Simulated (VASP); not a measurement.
# Rh (Im-3m) in VASP: a series of runs

Runs on Rh. Level: r2SCAN. Tasks: electric field gradients.

Everything below comes from runs of VASP 6.6.1. Logs are shortened: lines on timing, memory, paths and dates and some standing lists are left out, and cuts for length are marked.

## 1. The cell of the first run

It takes space group Im-3m (No. 229, cubic). Conventional cell: a = 3.029 Å, b = 3.029 Å, c = 3.029 Å, α = 90.00°, β = 90.00°, γ = 90.00°. Within 3.5 Å of Rh (site symmetry m-3m) lie 14 Rh at 2.62 to 3.03 Å.

## 2. Electric field gradients, r2SCAN (functional r2scan, volume scaled by 0.96)

File POSCAR:

```
Rh
1.0
   -1.5144787490      1.5144787490      1.5144787490
    1.5144787490     -1.5144787490      1.5144787490
    1.5144787490      1.5144787490     -1.5144787490
Rh
1
Direct
    0.0000000000      0.0000000000      0.0000000000
```

File INCAR.step1:

```
SYSTEM = Rh
ALGO     = Normal         ! electronic algorithm
EDIFF    = 1E-4           ! SCF threshold, eV
ENCUT    = 520            ! plane-wave cutoff, eV
GGA      = PE             ! functional
ISMEAR   = -1             ! smearing method
LASPH    = .TRUE.         ! aspherical terms in the spheres
LCHARG   = .FALSE.        ! write CHGCAR
LREAL    = .FALSE.        ! projectors in reciprocal space
LWAVE    = .TRUE.         ! write WAVECAR
NBANDS   = 14             ! bands
NELM     = 100            ! most SCF steps
PREC     = Accurate       ! precision mode
SIGMA    = 0.05           ! smearing width, eV
```

File INCAR.step2:

```
SYSTEM = Rh
ALGO     = Normal         ! electronic algorithm
EDIFF    = 1E-8           ! SCF threshold, eV
ENCUT    = 520            ! plane-wave cutoff, eV
ISIF     = 2              ! what is computed and relaxed
ISMEAR   = -1             ! smearing method
ISTART   = 1            
LASPH    = .TRUE.         ! aspherical terms in the spheres
LCHARG   = .FALSE.        ! write CHGCAR
LEFG     = .TRUE.       
LMIXTAU  = .TRUE.       
LREAL    = .FALSE.        ! projectors in reciprocal space
LWAVE    = .FALSE.        ! write WAVECAR
METAGGA  = R2SCAN         ! meta-GGA
NBANDS   = 14             ! bands
NELM     = 100            ! most SCF steps
PREC     = Accurate       ! precision mode
SIGMA    = 0.05           ! smearing width, eV
```

File KPOINTS:

```
k-points
0
G
  16 16 16
  0 0 0
```

Potentials or basis: VASP PAW PBE potentials, release 64 (Rh_pv).

Started as:

```console
cat potpaw_PBE.64/Rh_pv/POTCAR > POTCAR
cp INCAR.step1 INCAR
mpirun -np 1 vasp_std > vasp.out
cp INCAR.step2 INCAR
mpirun -np 1 vasp_std > vasp.out
```

OUTCAR:

```text
SYSTEM = Rh
   EDIFF = 1E-8
   ENCUT = 520
   ISIF = 2
   ISMEAR = -1
   ISTART = 1
   LASPH = .TRUE.
   LREAL = .FALSE.
   METAGGA = R2SCAN
   NELM = 100
   PREC = Accurate

 ion  position               nearest neighbor table
   1  0.000  0.000  0.000-

  LATTYP: Found a body centered cubic cell.
 ALAT       =     3.0289574980

  Lattice vectors:

 A1 = (  -1.5144787490,   1.5144787490,   1.5144787490)
 A2 = (   1.5144787490,  -1.5144787490,   1.5144787490)
 A3 = (   1.5144787490,   1.5144787490,  -1.5144787490)

Analysis of symmetry for initial positions (statically):
=====================================================================
 Subroutine PRICEL returns:
 Original cell was already a primitive cell.

 Routine SETGRP: Setting up the symmetry group for a
 body centered cubic supercell.

 Subroutine GETGRP returns: Found 48 space group operations
 (whereof 48 operations were pure point group operations)
 out of a pool of 48 trial point group operations.

The static configuration has the point symmetry O_h .

Analysis of symmetry for dynamics (positions and initial velocities):
=====================================================================
 Subroutine PRICEL returns:
 Original cell was already a primitive cell.

 Routine SETGRP: Setting up the symmetry group for a
 body centered cubic supercell.

 Subroutine GETGRP returns: Found 48 space group operations
 (whereof 48 operations were pure point group operations)
 out of a pool of 48 trial point group operations.

The dynamic configuration has the point symmetry O_h .

 Subroutine INISYM returns: Found 48 space group operations
 (whereof 48 operations are pure point group operations),
 and found     1 'primitive' translations

----------------------------------------------------------------------------------------

                                     Primitive cell

  volume of cell :      13.8947

  direct lattice vectors                    reciprocal lattice vectors
    -1.514478749  1.514478749  1.514478749     0.000000000  0.330146594  0.330146594
     1.514478749 -1.514478749  1.514478749     0.330146594  0.000000000  0.330146594
     1.514478749  1.514478749 -1.514478749     0.330146594  0.330146594  0.000000000

  length of vectors
     2.623154140  2.623154140  2.623154140     0.466897790  0.466897790  0.466897790

  position of ions in fractional coordinates (direct lattice)
     0.000000000  0.000000000  0.000000000

  ion indices of the primitive-cell ions
   primitive index   ion index
                 1           1

----------------------------------------------------------------------------------------

 KPOINTS: k-points

Automatic generation of k-mesh.
 Grid dimensions read from file:
 generate k-points for:   16   16   16

 Generating k-lattice:

  Cartesian coordinates                     Fractional coordinates (reciprocal lattice)
     0.000000000  0.020634162  0.020634162     0.062500000  0.000000000  0.000000000
     0.020634162  0.000000000  0.020634162     0.000000000  0.062500000  0.000000000
     0.020634162  0.020634162  0.000000000     0.000000000  0.000000000  0.062500000

  Length of vectors
     0.029181112  0.029181112  0.029181112

  Shift w.r.t. Gamma in fractional coordinates (k-lattice)
     0.000000000  0.000000000  0.000000000

 Subroutine IBZKPT returns following result:
 ===========================================

 Found    145 irreducible k-points:

 Following reciprocal coordinates:
            Coordinates               Weight
  0.000000  0.000000  0.000000      1.000000
  0.062500  0.000000  0.000000     12.000000
  0.125000  0.000000  0.000000     12.000000
  0.187500  0.000000  0.000000     12.000000
  0.250000  0.000000  0.000000     12.000000
  0.312500  0.000000  0.000000     12.000000
[... 16 lines left out ...]
  0.187500  0.187500  0.000000     24.000000
  0.250000  0.187500  0.000000     48.000000
 [... further k-points ...]
   k-points           NKPTS =    145   k-points in BZ     NKDIM =    145   number of bands    NBANDS=     14
   number of dos      NEDOS =    301   number of ions     NIONS =      1
   total plane-waves  NPLWV =   8000
   dimension x,y,z NGX =    20 NGY =   20 NGZ =   20
   dimension x,y,z NGXF=    40 NGYF=   40 NGZF=   40
   ions per type =               1
   NGX,Y,Z   is equivalent  to a cutoff of  12.68, 12.68, 12.68 a.u.
   NGXF,Y,Z  is equivalent  to a cutoff of  25.35, 25.35, 25.35 a.u.
 SYSTEM =  Rh
   PREC   = accura    normal or accurate (medium, high low for compatibility)
   ISTART =      1    job   : 0-new  1-cont  2-samecut
   ICHARG =      0    charge: 1-file 2-atom 10-const
   ISPIN  =      1    spin polarized calculation?
   LNONCOLLINEAR =      F non collinear calculations
   LSORBIT =      F    spin-orbit coupling
   LASPH  =      T    aspherical Exc in radial PAW
   ENCUT  =  520.0 eV  38.22 Ry    6.18 a.u.   4.88  4.88  4.88*2*pi/ulx,y,z
   NELM   =    100;   NELMIN=  2; NELMDL=  0     # of ELM steps
   EDIFF  = 0.1E-07   stopping-criterion for ELM
   LREAL  =      F    real-space projection
   EDIFFG = 0.1E-06   stopping-criterion for IOM
   NSW    =      0    number of steps for IOM
   IBRION =     -1    ionic relax: 0-MD 1-quasi-New 2-CG
   NFREE  =      0    steps in history (QN), initial steepest desc. (CG)
   ISIF   =      2    stress and relaxation
   ISYM   =      2    0-nonsym 1-usesym 2-fastsym
   POTIM  = 0.5000    time-step for ionic-motion
   TEBEG  =    0.0;   TEEND  =   0.0 temperature during run
   PSTRESS=    0.0 pullay stress
   NELECT =      15.0000    total number of electrons
   NUPDOWN=      -1.0000    fix difference up-down
   EMIN   =  10.00;   EMAX   =-10.00  energy-range for DOS
   EFERMI =   0.00;   METHOD = LEGACY
   ISMEAR =    -1;   SIGMA  =   0.05  broadening in eV -4-tet -1-fermi 0-gaus
   EFERMI_NEDOS =   21; number of points for ismear=-14 and -15
   IALGO  =     38    algorithm
   IMIX   =      4    mixing-type and parameters
     AMIX     =   0.40;   BMIX     =  1.00
     AMIX_MAG =   1.60;   BMIX_MAG =  1.00
  volume/ion in A,a.u.               =      13.89        93.77
  Fermi-wavevector in a.u.,A,eV,Ry     =   1.679405  3.173615 38.373881  2.820401
  Thomas-Fermi vector in A             =   2.763323
   LORBIT       =      0    0 simple, 1 ext, 2 COOP (PROOUT), +10 PAW based schemes
   METAGGA = R2SCAN    functional components
   LHFCALC =     F    Hartree Fock is set to
   AEXX    =    0.0000 exact exchange contribution
   IVDW    =     0    specifies the selected vdW correction
   LEPSILON=     F    determine dielectric tensor
   LRPA    =     F    only Hartree local field effects (RPA)
 non-spin polarized calculation
  energy-cutoff  :      520.00
  volume of cell :       13.89
 maximum number of plane-waves:       386
   NGX =  9   NGY =  9   NGZ =  9

 number of electron      14.9999993 magnetization

 Free energy of the ion-electron system (eV)
  ---------------------------------------------------
  ext. energy  EPLUGINS =         0.00000000
  ---------------------------------------------------
  free energy    TOTEN  =       -23.76981576 eV

  energy without entropy =      -23.74971815  energy(sigma->0) =      -23.75976695

 E-fermi :  11.3351     XC(G=0): -15.0864

 val. band max:       11.3340497189   @ k =   0.3750   0.1250   0.0625
 cond. band min:      11.3356705685   @ k =  -0.2500   0.3750   0.0625
 fundamental gap:      0.0016208496
 Fermi energy:        11.3350589240

 k-point     1 :       0.0000    0.0000    0.0000
  band No.  band energies     occupation
      1     -36.0563      2.00000
      2     -36.0563      2.00000
      3     -36.0563      2.00000
      4       3.4737      2.00000
      5       8.3513      2.00000
      6       8.3513      2.00000
      7       8.3513      2.00000
      8      10.8494      1.99988
      9      10.8494      1.99988
     10      29.2922      0.00000
     11      30.7552      0.00000
     12      30.7552      0.00000
     13      30.7552      0.00000
     14      41.2293      0.00000

 k-point     2 :       0.0625    0.0000    0.0000
  band No.  band energies     occupation
      1     -36.0869      2.00000
      2     -36.0663      2.00000
      3     -36.0563      2.00000
      4       3.6462      2.00000
      5       8.2816      2.00000
      6       8.3505      2.00000
      7       8.4887      2.00000
      8      10.7624      1.99998
      9      10.8544      1.99987
     10      29.2920      0.00000
     11      30.8226      0.00000
     12      30.8273      0.00000
     13      31.0002      0.00000
     14      39.8743      0.00000

 k-point     3 :       0.1250    0.0000    0.0000
  band No.  band energies     occupation
      1     -36.1734      2.00000
      2     -36.0948      2.00000
      3     -36.0564      2.00000
      4       4.1347      2.00000
      5       8.0881      2.00000
      6       8.3399      2.00000
      7       8.8915      2.00000
      8      10.5711      2.00000
      9      10.8724      1.99981
     10      29.2921      0.00000
     11      30.8193      0.00000
     12      30.8826      0.00000
     13      31.7094      0.00000
     14      38.2272      0.00000
[... 324 lines left out ...]
 k-point    23 :       0.1875    0.1875    0.0000
  band No.  band energies     occupation
      1     -36.5828      2.00000
      2     -36.2435      2.00000
      3     -36.1115      2.00000
      4       6.2642      2.00000
      5       7.4931      2.00000
      6       7.9659      2.00000
      7      10.2686      2.00000
      8      11.2417      1.73215
      9      12.4273      0.00000
     10      27.3498      0.00000
     11      27.8075      0.00000
     12      29.2927      0.00000
     13      32.3175      0.00000
     14      34.0813      0.00000

 k-point    24 :       0.2500    0.1875    0.0000
  band No.  band energies     occupation
      1     -36.6613      2.00000
      2     -36.3085      2.00000
      3     -36.1215      2.00000
      4       6.3181      2.00000
      5       7.2776      2.00000
      6       8.4503      2.00000
      7      10.4224      2.00000
      8      11.3648      0.71073
      9      13.8748      0.00000
     10      25.2447      0.00000
     11      26.7267      0.00000
     12      29.2924      0.00000
     13      31.0647      0.00000
     14      34.9264      0.00000

 [... further k-points ...]

------------------------ aborting loop because EDIFF is reached ----------------------------------------

  FORCE on cell =-STRESS in cart. coord.  units (eV):
  Direction    XX          YY          ZZ          XY          YZ          ZX
  --------------------------------------------------------------------------------------
  -------------------------------------------------------------------------------------
  Total        0.4603593      0.4603593      0.4603593     -0.0000000      0.0000000     -0.0000000
  in kB       53.0833021     53.0833021     53.0833021     -0.0000000      0.0000000     -0.0000000
  external PRESSURE =      53.0833021 kB  Pullay stress =       0.0000000 kB

 VOLUME and BASIS-vectors are now :
 -----------------------------------------------------------------------------
  energy-cutoff  :      520.00
  volume of cell :       13.89
      direct lattice vectors                 reciprocal lattice vectors
    -1.514478749  1.514478749  1.514478749     0.000000000  0.330146594  0.330146594
     1.514478749 -1.514478749  1.514478749     0.330146594  0.000000000  0.330146594
     1.514478749  1.514478749 -1.514478749     0.330146594  0.330146594  0.000000000

 POSITION                                       TOTAL-FORCE (eV/Angst)
 -----------------------------------------------------------------------------------
      0.00000      0.00000      0.00000         0.000000      0.000000      0.000000
 -----------------------------------------------------------------------------------
    total drift:                                0.000000      0.000000      0.000000

  FREE ENERGIE OF THE ION-ELECTRON SYSTEM (eV)
  ---------------------------------------------------
  free  energy   TOTEN  =       -23.7698157573 eV

  energy  without entropy=      -23.7497181525  energy(sigma->0) =      -23.75976695

 Electric field gradients (V/A^2)
---------------------------------------------------------------------
 ion       V_xx      V_yy      V_zz      V_xy      V_xz      V_yz
---------------------------------------------------------------------
   1      -0.000     0.000     0.000     0.001     0.001     0.001
---------------------------------------------------------------------

 Electric field gradients after diagonalization (V/A^2)
 (convention: |V_zz| > |V_xx| > |V_yy|)
----------------------------------------------------------------------
 ion       V_xx      V_yy      V_zz     asymmetry (V_yy - V_xx)/ V_zz
----------------------------------------------------------------------
   1      -0.001    -0.001     0.002       0.000
----------------------------------------------------------------------

           NMR quadrupolar parameters

 Cq : quadrupolar parameter    Cq=e*Q*V_zz/h
 eta: asymmetry parameters     (V_yy - V_xx)/ V_zz
 Q  : nuclear electric quadrupole moment in mb (millibarn)
----------------------------------------------------------------------
 ion       Cq(MHz)       eta       Q (mb)
----------------------------------------------------------------------
   1       0.000       0.000       1.000
----------------------------------------------------------------------
```

Run time: 43 s. Hardware: 1 thread of Intel Xeon 6975P-C (Granite Rapids), shared host; peak memory 0.14 GiB.

Results:

```
Free energy : -23.7698 eV
Pressure    : 5.3 GPa
```

Caveat: without QUAD_EFG the Cq values of the log hold for a quadrupole moment of 1 mb, not for the nuclei; the PAW data sets were made with another functional, which shifts forces and pressure a little.

[end of part 1 of 2]
